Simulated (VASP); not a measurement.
# MoS2 in VASP: a series of runs

Runs on MoS2. Level: PBE+D3(BJ). Tasks: single point.

All numbers are computed with VASP 6.6.1; they aren't measurements. Logs are shortened: lines on timing, memory, paths and dates and some standing lists are left out, and cuts for length are marked.

### 1 The cell of the first run

The cell holds a slab with vacuum, 6 atoms: a = 3.154 Å, b = 3.154 Å, c = 23.770 Å, α = 90.00°, β = 90.00°, γ = 120.00°.

### 2 Single point, PBE+D3(BJ) (layers slid over each other)

The input, INCAR:

```
ALGO = Normal ; DIPOL = 0.5 0.5 0.383
EDIFF = 1E-6 ; ENCUT = 400
GGA = PE ; GGA_COMPAT = False
IDIPOL = 3 ; ISIF = 2
ISMEAR = 0 ; IVDW = 12
LASPH = True ; LCHARG = True
LDIPOL = True ; LELF = True
LREAL = False ; LVACPOTAV = True
LVHAR = True ; LWAVE = False
NBANDS = 35 ; NELM = 120
NELMDL = -8 ; PREC = Accurate
SIGMA = 0.05
```

The input, KPOINTS:

```
k-points
0
Gamma
  9 9 1
```

The input, POSCAR:

```
MoS2
1.0
    3.1540370666      0.0000000000      0.0000000000
   -1.5770185333      2.7314762241      0.0000000000
    0.0000000000      0.0000000000     23.7698267392
Mo S
2 4
Direct
    0.0000000000      0.0000000000      0.2552587678
    0.6666666667     -0.6666666667      0.5108312394
    0.3333333333      0.6666666667      0.3212018940
    0.3333333333      0.6666666667      0.1893156416
    1.0000000000      0.0000000000      0.5767743657
    1.0000000000      0.0000000000      0.4448881132
```

Potentials or basis: VASP PAW PBE potentials, release 64 (Mo_sv, S).

Command:

```console
cat potpaw_PBE.64/Mo_sv/POTCAR potpaw_PBE.64/S/POTCAR > POTCAR
mpirun -np 1 vasp_std > vasp.out
```

OUTCAR:

```text
EDIFF = 1E-6
   ENCUT = 400
   GGA = PE
   ISIF = 2
   ISMEAR = 0
   IVDW = 12
   LASPH = True
   LREAL = False
   NELM = 120
   NELMDL = -8
   PREC = Accurate
 IVDW          = 12

 ion  position               nearest neighbor table
   1  0.000  0.000  0.255-   3 2.40   4 2.40   3 2.40   4 2.40   3 2.40   4 2.40
   2  0.667  0.333  0.511-   6 2.40   6 2.40   6 2.40   5 2.40   5 2.40   5 2.40
   3  0.333  0.667  0.321-   1 2.40   1 2.40   1 2.40
   4  0.333  0.667  0.189-   1 2.40   1 2.40   1 2.40
   5  0.000  0.000  0.577-   2 2.40   2 2.40   2 2.40
   6  0.000  0.000  0.445-   2 2.40   2 2.40   2 2.40

  LATTYP: Found a hexagonal cell.
 ALAT       =     3.1540370666
 C/A-ratio  =     7.5363181336

  Lattice vectors:

 A1 = (   3.1540370666,   0.0000000000,   0.0000000000)
 A2 = (  -1.5770185333,   2.7314762241,   0.0000000000)
 A3 = (   0.0000000000,   0.0000000000,  23.7698267392)

Analysis of symmetry for initial positions (statically):
=====================================================================
 Subroutine PRICEL returns:
 Original cell was already a primitive cell.

 Routine SETGRP: Setting up the symmetry group for a
 hexagonal supercell.

 Subroutine GETGRP returns: Found  6 space group operations
 (whereof  6 operations were pure point group operations)
 out of a pool of 24 trial point group operations.

The static configuration has the point symmetry C_3v.

Analysis of symmetry for dynamics (positions and initial velocities):
=====================================================================
 Subroutine PRICEL returns:
 Original cell was already a primitive cell.

 Routine SETGRP: Setting up the symmetry group for a
 hexagonal supercell.

 Subroutine GETGRP returns: Found  6 space group operations
 (whereof  6 operations were pure point group operations)
 out of a pool of 24 trial point group operations.

The dynamic configuration has the point symmetry C_3v.

 Subroutine INISYM returns: Found  6 space group operations
 (whereof  6 operations are pure point group operations),
 and found     1 'primitive' translations

----------------------------------------------------------------------------------------

                                     Primitive cell

  volume of cell :     204.7813

  direct lattice vectors                    reciprocal lattice vectors
     3.154037067  0.000000000  0.000000000     0.317053978  0.183051200  0.000000000
    -1.577018533  2.731476224  0.000000000     0.000000000  0.366102400  0.000000000
     0.000000000  0.000000000 23.769826739     0.000000000  0.000000000  0.042070143

  length of vectors
     3.154037067  3.154037067 23.769826739     0.366102400  0.366102400  0.042070143

  position of ions in fractional coordinates (direct lattice)
     0.000000000  0.000000000  0.255258768
     0.666666667  0.333333333  0.510831239
     0.333333333  0.666666667  0.321201894
     0.333333333  0.666666667  0.189315642
     0.000000000  0.000000000  0.576774366
     0.000000000  0.000000000  0.444888113

  ion indices of the primitive-cell ions
   primitive index   ion index
                 1           1
                 2           2
                 3           3
                 4           4
                 5           5
                 6           6

----------------------------------------------------------------------------------------

 KPOINTS: k-points

Automatic generation of k-mesh.
 Grid dimensions read from file:
 generate k-points for:    9    9    1

 Generating k-lattice:

  Cartesian coordinates                     Fractional coordinates (reciprocal lattice)
     0.035228220  0.020339022  0.000000000     0.111111111  0.000000000  0.000000000
     0.000000000  0.040678044  0.000000000     0.000000000  0.111111111  0.000000000
     0.000000000  0.000000000  0.042070143     0.000000000  0.000000000  1.000000000

  Length of vectors
     0.040678044  0.040678044  0.042070143

  Shift w.r.t. Gamma in fractional coordinates (k-lattice)
     0.000000000  0.000000000  0.000000000

 Subroutine IBZKPT returns following result:
 ===========================================

 Found     12 irreducible k-points:

 Following reciprocal coordinates:
            Coordinates               Weight
  0.000000  0.000000  0.000000      1.000000
  0.111111  0.000000  0.000000      6.000000
  0.222222  0.000000  0.000000      6.000000
  0.333333  0.000000  0.000000      6.000000
  0.444444  0.000000  0.000000      6.000000
  0.111111  0.111111  0.000000      6.000000
  0.222222  0.111111  0.000000     12.000000
  0.333333  0.111111  0.000000     12.000000
  0.444444  0.111111  0.000000      6.000000
  0.222222  0.222222  0.000000      6.000000
  0.333333  0.222222  0.000000     12.000000
  0.333333  0.333333  0.000000      2.000000
   k-points           NKPTS =     12   k-points in BZ     NKDIM =     12   number of bands    NBANDS=     35
   number of dos      NEDOS =    301   number of ions     NIONS =      6
   total plane-waves  NPLWV =  92160
   dimension x,y,z NGX =    24 NGY =   24 NGZ =  160
   dimension x,y,z NGXF=    48 NGYF=   48 NGZF=  320
   ions per type =               2   4
   NGX,Y,Z   is equivalent  to a cutoff of  12.65, 12.65, 11.19 a.u.
   NGXF,Y,Z  is equivalent  to a cutoff of  25.30, 25.30, 22.38 a.u.
 SYSTEM =  unknown system
   PREC   = accura    normal or accurate (medium, high low for compatibility)
   ISTART =      0    job   : 0-new  1-cont  2-samecut
   ICHARG =      2    charge: 1-file 2-atom 10-const
   ISPIN  =      1    spin polarized calculation?
   LNONCOLLINEAR =      F non collinear calculations
   LSORBIT =      F    spin-orbit coupling
   LASPH  =      T    aspherical Exc in radial PAW
   ENCUT  =  400.0 eV  29.40 Ry    5.42 a.u.   5.14  5.14 38.76*2*pi/ulx,y,z
   NELM   =    120;   NELMIN=  2; NELMDL= -8     # of ELM steps
   EDIFF  = 0.1E-05   stopping-criterion for ELM
   LREAL  =      F    real-space projection
   EDIFFG = 0.1E-04   stopping-criterion for IOM
   NSW    =      0    number of steps for IOM
   IBRION =     -1    ionic relax: 0-MD 1-quasi-New 2-CG
   NFREE  =      0    steps in history (QN), initial steepest desc. (CG)
   ISIF   =      2    stress and relaxation
   ISYM   =      2    0-nonsym 1-usesym 2-fastsym
   POTIM  = 0.5000    time-step for ionic-motion
   TEBEG  =    0.0;   TEEND  =   0.0 temperature during run
   PSTRESS=    0.0 pullay stress
   NELECT =      52.0000    total number of electrons
   NUPDOWN=      -1.0000    fix difference up-down
   EMIN   =  10.00;   EMAX   =-10.00  energy-range for DOS
   EFERMI =   0.00;   METHOD = LEGACY
   ISMEAR =     0;   SIGMA  =   0.05  broadening in eV -4-tet -1-fermi 0-gaus
   EFERMI_NEDOS =   21; number of points for ismear=-14 and -15
   IALGO  =     38    algorithm
   IMIX   =      4    mixing-type and parameters
     AMIX     =   0.40;   BMIX     =  1.00
     AMIX_MAG =   1.60;   BMIX_MAG =  1.00
  volume/ion in A,a.u.               =      34.13       230.32
  Fermi-wavevector in a.u.,A,eV,Ry     =   1.036683  1.959046 14.622332  1.074711
  Thomas-Fermi vector in A             =   2.171085
   LORBIT       =      0    0 simple, 1 ext, 2 COOP (PROOUT), +10 PAW based schemes
   GGA     = PE    functional components
   LHFCALC =     F    Hartree Fock is set to
   AEXX    =    0.0000 exact exchange contribution
   IVDW    =    12    specifies the selected vdW correction
   LEPSILON=     F    determine dielectric tensor
   LRPA    =     F    only Hartree local field effects (RPA)
 non-spin polarized calculation
 Gauss-broadening in eV      SIGMA  =   0.05
  energy-cutoff  :      400.00
  volume of cell :      204.78
 maximum number of plane-waves:      3743
 NGX is ok and might be reduce to    24
   NGX = 11   NGY = 11   NGZ = 77

 dipolmoment           0.000000      0.000000     -0.000002 electrons x Angstroem

 number of electron      52.0000004 magnetization

 dipolmoment           0.000000      0.000000      0.003486 electrons x Angstroem

 Free energy of the ion-electron system (eV)
  ---------------------------------------------------
  ext. energy  EPLUGINS =         0.00000000
  ---------------------------------------------------
  free energy    TOTEN  =       -43.62027412 eV

  energy without entropy =      -43.62027412  energy(sigma->0) =      -43.62027412

 E-fermi :   1.4910     XC(G=0):  -6.0487

 val. band max:        1.2451867597   @ k =   0.0000   0.0000   0.0000
 cond. band min:       2.5065589571   @ k =   0.3333   0.3333   0.0000
 fundamental gap:      1.2613721974
 Fermi energy:         1.4910324154

 k-point     1 :       0.0000    0.0000    0.0000
  band No.  band energies     occupation
      1     -60.1008      2.00000
      2     -60.0318      2.00000
      3     -34.2652      2.00000
      4     -34.1961      2.00000
      5     -34.0254      2.00000
      6     -34.0254      2.00000
[... 27 lines left out ...]
     34       3.8741      0.00000
     35       6.1566      0.00000

 k-point     2 :       0.1111    0.0000    0.0000
  band No.  band energies     occupation
      1     -60.0959      2.00000
      2     -60.0269      2.00000
      3     -34.2557      2.00000
      4     -34.1866      2.00000
      5     -34.0740      2.00000
      6     -34.0365      2.00000
[... 27 lines left out ...]
     34       3.9525      0.00000
     35       6.4289      0.00000

 k-point     3 :       0.2222    0.0000    0.0000
  band No.  band energies     occupation
      1     -60.0834      2.00000
      2     -60.0144      2.00000
      3     -34.2313      2.00000
      4     -34.1964      2.00000
      5     -34.1622      2.00000
      6     -34.1275      2.00000
[... 27 lines left out ...]
     34       4.5535      0.00000
     35       7.1264      0.00000
[... 267 lines left out ...]
 k-point    11 :       0.3333    0.2222    0.0000
  band No.  band energies     occupation
      1     -60.0558      2.00000
      2     -59.9867      2.00000
      3     -34.3715      2.00000
      4     -34.3027      2.00000
      5     -34.2156      2.00000
      6     -34.1773      2.00000
[... 27 lines left out ...]
     34       5.5662      0.00000
     35       7.6247      0.00000

 k-point    12 :       0.3333    0.3333    0.0000
  band No.  band energies     occupation
      1     -60.0533      2.00000
      2     -59.9843      2.00000
      3     -34.3311      2.00000
      4     -34.2856      2.00000
      5     -34.2623      2.00000
      6     -34.2167      2.00000
[... 27 lines left out ...]
     34       5.7743      0.00000
     35       7.6557      0.00000

------------------------ aborting loop because EDIFF is reached ----------------------------------------

 Edisp (eV)   -2.24916

 E8    (eV) :    -0.9387

  FORCE on cell =-STRESS in cart. coord.  units (eV):
  Direction    XX          YY          ZZ          XY          YZ          ZX
  --------------------------------------------------------------------------------------
  -------------------------------------------------------------------------------------
  Total      -0.38094    -0.38094    -0.60555     0.00000     0.00000    -0.00000
  in kB      -2.98043    -2.98043    -4.73774     0.00000     0.00000    -0.00000
  external pressure =       -3.57 kB  Pullay stress =        0.00 kB

 VOLUME and BASIS-vectors are now :
 -----------------------------------------------------------------------------
  energy-cutoff  :      400.00
  volume of cell :      204.78
      direct lattice vectors                 reciprocal lattice vectors
     3.154037067  0.000000000  0.000000000     0.317053978  0.183051200  0.000000000
    -1.577018533  2.731476224  0.000000000     0.000000000  0.366102400  0.000000000
     0.000000000  0.000000000 23.769826739     0.000000000  0.000000000  0.042070143

 POSITION                                       TOTAL-FORCE (eV/Angst)
 -----------------------------------------------------------------------------------
      0.00000      0.00000      6.06746        -0.000000      0.000000      0.032965
      1.57702      0.91049     12.14237         0.000000     -0.000000     -0.059888
     -0.00000      1.82098      7.63491         0.000000      0.000000     -0.039085
     -0.00000      1.82098      4.50000         0.000000      0.000000      0.026729
      0.00000      0.00000     13.70983        -0.000000      0.000000     -0.015188
      0.00000      0.00000     10.57491        -0.000000      0.000000      0.054467
 -----------------------------------------------------------------------------------
    total drift:                               -0.000000      0.000000     -0.000231

  FREE ENERGIE OF THE ION-ELECTRON SYSTEM (eV)
  ---------------------------------------------------
  free  energy   TOTEN  =       -45.8694351555 eV

  energy  without entropy=      -45.8694351555  energy(sigma->0) =      -45.86943516

 vacuum level on the upper side and lower side of the slab         6.694         6.620
```

It took 99 s on 1 thread of Intel Xeon 8481C, shared host; peak memory 0.3 GiB.

What came out:

```
Free energy                : -45.8694 eV
Largest force              : 0.060 eV/Å
Band gap on the k mesh     : 1.26 eV (least direct gap 1.71 eV)
Dispersion energy per atom : -0.375 eV
```

Forces in eV/Å, atoms in the order of the input:
```
Mo   0.000  0.000  0.033
Mo   0.000  0.000 -0.060
S    0.000  0.000 -0.039
S    0.000  0.000  0.027
S    0.000  0.000 -0.015
S    0.000  0.000  0.054
```

Caveat: the cell differs from its parent crystal (layers slid over each other).

### 3 Single point, PBE+D3(BJ) (layers slid over each other)

The input, INCAR:

```
SYSTEM = MoS2
  PREC = Accurate
  ENCUT = 400
  EDIFF = 1E-6
  ISMEAR = 0
  SIGMA = 0.05
  LREAL = .False.
  LASPH = .True.
  NELM = 120
  ALGO = Normal
  ISIF = 2
  LWAVE = .False.
  LCHARG = .False.
  LDIPOL = .True.
  IDIPOL = 3
  DIPOL = 0.5 0.5 0.389
  GGA = PE
  IVDW = 12
  NBANDS = 35
  GGA_COMPAT = .False.
  NELMDL = -8
```

The input, KPOINTS:

```
regular mesh
0
Gamma
  9 9 1
  0 0 0
```

The input, POSCAR:

```
MoS2
1.0
    3.1540370666      0.0000000000      0.0000000000
   -1.5770185333      2.7314762241      0.0000000000
    0.0000000000      0.0000000000     23.7698267392
Mo S
2 4
Direct
    0.0000000000      0.0000000000      0.2552587678
    0.6666666667     -0.6666666667      0.5221901779
    0.3333333333      0.6666666667      0.3212018940
    0.3333333333      0.6666666667      0.1893156416
    1.0000000000      0.0000000000      0.5881333042
    1.0000000000      0.0000000000      0.4562470517
```

Potentials or basis: VASP PAW PBE potentials, release 64 (Mo_sv, S).

Command:

```console
cat potpaw_PBE.64/Mo_sv/POTCAR potpaw_PBE.64/S/POTCAR > POTCAR
mpirun -np 1 vasp_std > vasp.out
```

OUTCAR:

```text
SYSTEM = MoS2
   PREC = Accurate
   ENCUT = 400
   EDIFF = 1E-6
   ISMEAR = 0
   LREAL = .False.
   LASPH = .True.
   NELM = 120
   ISIF = 2
   GGA = PE
   IVDW = 12
   NELMDL = -8
 IVDW          = 12

 ion  position               nearest neighbor table
   1  0.000  0.000  0.255-   3 2.40   4 2.40   3 2.40   4 2.40   3 2.40   4 2.40
   2  0.667  0.333  0.522-   6 2.40   6 2.40   6 2.40   5 2.40   5 2.40   5 2.40
   3  0.333  0.667  0.321-   1 2.40   1 2.40   1 2.40
   4  0.333  0.667  0.189-   1 2.40   1 2.40   1 2.40
   5  0.000  0.000  0.588-   2 2.40   2 2.40   2 2.40
[... 660 lines left out ...]
  -------------------------------------------------------------------------------------
  Total      -0.42184    -0.42184    -0.84832    -0.00000    -0.00000     0.00000
  in kB      -3.30040    -3.30040    -6.63711    -0.00000    -0.00000     0.00000
  external pressure =       -4.41 kB  Pullay stress =        0.00 kB

 VOLUME and BASIS-vectors are now :
 -----------------------------------------------------------------------------
  energy-cutoff  :      400.00
  volume of cell :      204.78
      direct lattice vectors                 reciprocal lattice vectors
     3.154037067  0.000000000  0.000000000     0.317053978  0.183051200  0.000000000
    -1.577018533  2.731476224  0.000000000     0.000000000  0.366102400  0.000000000
     0.000000000  0.000000000 23.769826739     0.000000000  0.000000000  0.042070143

 POSITION                                       TOTAL-FORCE (eV/Angst)
 -----------------------------------------------------------------------------------
      0.00000      0.00000      6.06746         0.000000     -0.000000      0.042274
      1.57702      0.91049     12.41237        -0.000000      0.000000     -0.053709
     -0.00000      1.82098      7.63491         0.000000     -0.000000      0.032630
     -0.00000      1.82098      4.50000        -0.000000     -0.000000      0.021818
      0.00000      0.00000     13.97983         0.000000     -0.000000     -0.016192
      0.00000      0.00000     10.84491         0.000000     -0.000000     -0.026820
 -----------------------------------------------------------------------------------
    total drift:                               -0.000000      0.000000      0.000118

  FREE ENERGIE OF THE ION-ELECTRON SYSTEM (eV)
  ---------------------------------------------------
  free  energy   TOTEN  =       -45.8518504041 eV

  energy  without entropy=      -45.8518504041  energy(sigma->0) =      -45.85185040

 vacuum level on the upper side and lower side of the slab         6.554         6.511
```

OSZICAR:

```text
N       E                     dE             d eps       ncg     rms          rms(c)
DAV:   1     0.353980151143E+03    0.35398E+03   -0.25543E+04  1040   0.105E+03
DAV:   2    -0.230098273978E+02   -0.37699E+03   -0.36542E+03  1035   0.290E+02
DAV:   3    -0.459570508308E+02   -0.22947E+02   -0.22556E+02  1048   0.641E+01
[... 19 lines left out ...]
DAV:  23    -0.436568234778E+02   -0.42348E-04   -0.16946E-06   687   0.459E-03    0.158E-03
DAV:  24    -0.436568383445E+02   -0.14867E-04   -0.62586E-07   718   0.192E-03    0.937E-04
DAV:  25    -0.436568489334E+02   -0.10589E-04   -0.79632E-07   690   0.171E-03    0.450E-04
DAV:  26    -0.436568499485E+02   -0.10151E-05   -0.37226E-08   540   0.559E-04    0.226E-04
DAV:  27    -0.436568507885E+02   -0.83998E-06   -0.56990E-08   543   0.434E-04
   1 F= -.45851850E+02 E0= -.45851850E+02  d E =-.131572E-31
```

stdout:

```text
POSCAR found type information on POSCAR MoS
 POSCAR found :  2 types and       6 ions
 scaLAPACK will be used
 LDA part: xc-table for (Slater+PW92), standard interpolation
 POSCAR, INCAR and KPOINTS ok, starting setup
 FFT: planning ... GRIDC
 FFT: planning ... GRID_SOFT
 FFT: planning ... GRID
 WAVECAR not read
 entering main loop
```

Run time: 67 s. Hardware: 1 thread of Intel Xeon 8481C, shared host; peak memory 0.29 GiB.

What came out:

```yaml
Free_energy: -45.8519 eV
Largest_force: 0.054 eV/Å
Band_gap_on_the_k_mesh: 1.44 eV (least direct gap 1.74 eV)
Dispersion_energy_per_atom: -0.366 eV
```

Forces on the atoms (eV/Å):
```
Mo   0.000  0.000  0.042
Mo   0.000  0.000 -0.054
S    0.000  0.000  0.033
S    0.000  0.000  0.022
S    0.000  0.000 -0.016
S    0.000  0.000 -0.027
```

Levels at points of the mesh, in eV from the valence-band top:
| k point | band 23 | band 24 | band 25 | band 26 | band 27 | band 28 | band 29 | band 30 |
| --- | --- | --- | --- | --- | --- | --- | --- | --- |
| (0.00, 0.00, 0.00) | -1.75 | -1.74 | -0.58 | 0.00 | 2.49 | 2.49 | 2.54 | 2.54 |

Caveat: the cell differs from its parent crystal (layers slid over each other).
